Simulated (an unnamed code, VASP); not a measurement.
## One calculation of ZnCd2S3, two programs

```xyz
12
Lattice="4.0686 -0.0013 -0.0005 -2.0354 3.5230 0.0005 -0.0025 0.0017 20.1292" Properties=species:S:1:pos:R:3 pbc="T T T"
Zn   -0.0051    0.0041   20.1288
Zn    0.0040   -0.0013   10.0635
Cd   -0.0058    2.3530    3.3004
Cd    2.0343    1.1705   13.3642
Cd    2.0301    1.1734    6.8089
Cd    0.0008    2.3495   16.8743
S    -0.0043    0.0041    2.3512
S     0.0001   -0.0020   12.4155
S    -0.0038    2.3481    5.8484
S     2.0345    1.1751   15.9121
S     2.0371    1.1719    9.3697
S    -0.0061    2.3523   19.4349
```

Change from the starting cell: cell x1, atoms moved at random (sigma 0.1 Å) and cell strained at random (1.5 %), then relaxed without symmetry.

Alike in both runs: functional PBE; k mesh 6 × 6 × 1; occupations gaussian, width 0.1 eV; no spin polarisation.

The unnamed code relaxed the structure, and its values are those at the end. VASP's run is a single point on that final structure, the one shown.

|  | VASP | unnamed code |
| --- | --- | --- |
| version | VASP 6.6.1 | unnamed code |
| potentials or method | VASP PAW PBE potentials, release 64 (Zn, Cd, S) | scalar-relativistic, plane waves, PAW |
| plane-wave cutoff (eV) | 520 | 420 |
| valence electrons in the cell | 108 | 140 |

VASP gave:

| Quantity | Value |
| --- | --- |
| gap on the k mesh at the Fermi level (eV) | 1.18 |
| least direct gap on the mesh (eV) | 1.18 |
| pressure (GPa) | 0.2 |
| rms of the force components (eV/Å) | 0.005 |

Q: Estimate the unnamed code's values.

A: gap on the k mesh at the Fermi level (eV): 1.18; least direct gap on the mesh (eV): 1.18; pressure (GPa): 0.0; rms of the force components (eV/Å): 0.006.

VASP's potentials hold 108 valence electrons a cell and the unnamed code's 140, so a difference there can come from the potentials and not from the codes.

How long it took:

|  | unnamed code | VASP |
| --- | --- | --- |
| wall time | 123 s | not given |
| run on | 4 threads | 1 core |
| processor | Arm Neoverse N1 | Intel Xeon Platinum 8259CL (Skylake/Cascade Lake) |
| launch command | `dft run input.yaml --threads 4 --pin off --max-ram 8192MiB --backend cpu --events-out ev --progress --plain --runs-dir out` | `mpirun -np 1 vasp_std > vasp.out` |

Each time is that of a single run on a host shared with other jobs, which can slow it. The unnamed code's time covers its whole relaxation, of 5 steps. The unnamed code was a development build.
